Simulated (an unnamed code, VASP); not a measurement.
## One calculation of LaI2, two programs

```
CELL_PARAMETERS angstrom
4.34241 0.00000 0.00000
-2.17120 3.76064 0.00000
0.00000 0.00000 32.65760
ATOMIC_POSITIONS crystal
La 0.00000 0.00000 0.33683
I 0.33333 0.66667 0.40055
I 0.33333 0.66667 0.27310
```

Alike in both runs: functional r2SCAN; k mesh 9 × 9 × 1; occupations fermi-dirac, width 0.03 eV; no spin polarisation.

The unnamed code relaxed the structure, and its values are those at the end. VASP's run is a single point on that final structure, the one shown.

|  | VASP | unnamed code |
| --- | --- | --- |
| version | VASP 6.6.1 | unnamed code |
| potentials or method | VASP PAW PBE potentials, release 64 (La, I) | PAW with the unnamed code's default frozen-core files, scalar-relativistic |
| plane-wave cutoff (eV) | 440 | 500 |
| valence electrons in the cell | 25 | 45 |

|  | VASP | unnamed code | unnamed code less VASP |
| --- | --- | --- | --- |
| rms of the force components (eV/Å) | 0.001 | 0.004 | +0.0031 |

VASP's potentials were made for PBE, not for r2SCAN. With one functional, cell and mesh, what is left measures potentials, basis and numerics. VASP's potentials hold 25 valence electrons a cell and the unnamed code's 45, so a difference there can come from the potentials and not from the codes. The unnamed code's warnings: slab cell height set.

Neither program's run includes spin-orbit coupling.

Cost of the runs:

- unnamed code: 130 s of wall time on 2 threads of an Arm Neoverse V1, started by `dft run input.yaml --threads 2 --pin off --max-ram 4096MiB --backend cpu --events-out ev --progress --plain --runs-dir out`.

Each run was timed once on a host shared with other jobs, which can slow it. The unnamed code's time covers its whole relaxation, of 5 steps. The unnamed code was a development build. These times show the scale of the cost.
